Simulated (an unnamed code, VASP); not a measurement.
One calculation of PbS5, two programs

```
CELL_PARAMETERS angstrom
0.00000 4.82181 4.82181
4.82181 0.00000 4.82181
4.82181 4.82181 0.00000
ATOMIC_POSITIONS crystal
Pb 0.50000 0.50000 0.50000
S 0.34163 0.34163 0.34163
S 0.34163 0.34163 0.97510
S 0.34163 0.97510 0.34163
S 0.97510 0.34163 0.34163
S 0.75000 0.75000 0.75000
```

Alike in both runs: functional PBE; k mesh 4 × 4 × 4; occupations gaussian, width 0.1 eV; no spin polarisation.

The unnamed code relaxed the structure, and its values are those at the end. VASP's run is a single point on that final structure, the one shown.

|  | VASP | unnamed code |
| --- | --- | --- |
| version | VASP 6.6.1 | unnamed code |
| potentials or method | VASP PAW PBE potentials, release 64 (Pb_d, S) | scalar-relativistic, plane waves, PAW |
| plane-wave cutoff (eV) | 520 | 420 |
| valence electrons in the cell | 44 | 44 |

VASP gave:

- gap on the k mesh at the Fermi level (eV): none
- pressure (GPa): -0.1
- rms of the force components (eV/Å): 0.004

Q: What did the unnamed code give for the same quantities?

A: gap on the k mesh at the Fermi level (eV): none; pressure (GPa): 0.0; rms of the force components (eV/Å): 0.005.

A gap of «none» marks a metal or a gap that the smearing closes.

Spin-orbit coupling is off throughout.

How long it took:

|  | unnamed code | VASP |
| --- | --- | --- |
| wall time | 57 s | not given |
| run on | 1 thread | 1 core |
| processor | AMD EPYC 7B13 (Zen 3) | Intel Xeon 6975P-C (Granite Rapids) |
| launch command | `dft run input.yaml --threads 1 --pin off --max-ram 2560MiB --backend cpu --events-out ev --progress --plain --runs-dir out` | `mpirun -np 1 vasp_std > vasp.out` |

Each run was timed once on a shared host, so it is rough. The unnamed code's time covers its whole relaxation, of 10 steps. The unnamed code was a development build. These times show the scale of the cost.
